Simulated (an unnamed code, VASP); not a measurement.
## CuO2 in VASP and in the unnamed code

Contents of INCAR:

```
  PREC = Accurate
  ENCUT = 520
  EDIFF = 1E-7
  ISMEAR = 0
  SIGMA = 0.1
  LREAL = F
  LASPH = T
  NELM = 150
  ALGO = Fast
  ISIF = 2
  LWAVE = F
  LCHARG = F
  ISPIN = 2
  MAGMOM = 1 -1 0 0 0 0
  LORBIT = 11
  LMAXMIX = 4
  LDAU = T
  LDAUTYPE = 2
  LDAUL = 2 -1
  LDAUU = 4 0
  LDAUJ = 0 0
  LDAUPRINT = 1
  GGA = PE
  NBANDS = 36
```

File KPOINTS:

```
Automatic mesh
0
Gamma
  14 14 7
```

Contents of POSCAR:

```
CuO2
1.0
    0.0000000000      2.4441472340      2.4441472340
    4.8882944681      2.4441472340      2.4441472340
    4.8882944681      4.8882944681      0.0000000000
Cu O
2 4
Direct
    1.0000000000      0.0000000000      1.0000000000
    1.0000000000      0.0000000000      0.5000000000
    0.2500000000      0.2500000000      0.0000000000
    0.7500000000      0.7500000000      0.0000000000
    0.2500000000      0.2500000000      0.5000000000
    0.7500000000      0.7500000000      0.5000000000
```

Input for the unnamed code:

```yaml
crystal:
  lattice:
    - [0.0, 2.444147234, 2.444147234]
    - [4.8882944681, 2.444147234, 2.444147234]
    - [4.8882944681, 4.8882944681, 0.0]
  atoms:
    - { symbol: Cu, position: [1.0, 0.0, 1.0], spin: 1.0 }
    - { symbol: O, position: [0.25, 0.25, 0.0] }
    - { symbol: O, position: [0.75, 0.75, 0.0] }
    - { symbol: Cu, position: [1.0, 0.0, 0.5], spin: -1.0 }
    - { symbol: O, position: [0.25, 0.25, 0.5] }
    - { symbol: O, position: [0.75, 0.75, 0.5] }
basis:
  ecutwfc: 420
kpoints:
  mp_grid: { grid: [14, 14, 7] }
hamiltonian:
  xc: pbe
  hubbard: { sites: [{ species: Cu, l: d, u_eff: 4.0 }] }
scf:
  occupations: { method: gaussian, width: 0.1 }
output:
  forces: true
  stress: true
  eigenvalues: true
  populations: true
magnetization:
  spin_polarized: true
```

Alike in both runs: task single point; functional PBE; k mesh 14 × 14 × 7; occupations gaussian, width 0.1 eV; collinear spin; Hubbard terms Cu d U = 4.0 eV.

```csv
,VASP,unnamed code
version,VASP 6.6.1,unnamed code
potentials or method,"VASP PAW PBE potentials, release 64 (Cu, O)","scalar-relativistic, plane waves, PAW"
plane-wave cutoff (eV),520,420
valence electrons in the cell,46,62
```

```csv
,VASP,unnamed code,unnamed code less VASP
gap on the k mesh at the Fermi level (eV),none,none,-
pressure (GPa),-5.2,-1.7,+3.50
net moment per atom (μB),0.00,0.00,0.000
size of the moment on the site where the two differ most (μB),0.61,0.55,-0.061
```

Site moments also hang on the region over which each program counts them. The programs project onto different local orbitals, so the same U acts differently, and such runs can settle in different states. A gap of «none» marks a metal or a gap that the smearing closes. VASP's potentials hold 46 valence electrons a cell and the unnamed code's 62, so a difference there can come from the potentials and not from the codes. The unnamed code's warnings: filled band counts differ across k points.

How long it took:

|  | VASP | unnamed code |
| --- | --- | --- |
| wall time | not given | 59 s |
| run on | 1 core | 1 thread |
| processor | virtual AMD Turin | Arm Neoverse V1 |
| launch command | `mpirun -np 1 vasp_std > vasp.out` | `dft run input.yaml --threads 1 --pin off --max-ram 2560MiB --backend cpu --events-out ev --progress --plain --runs-dir out` |

Each run was timed once on a host shared with other jobs, which can slow it. A run may also have computed things that aren't shown. The unnamed code was a development build.
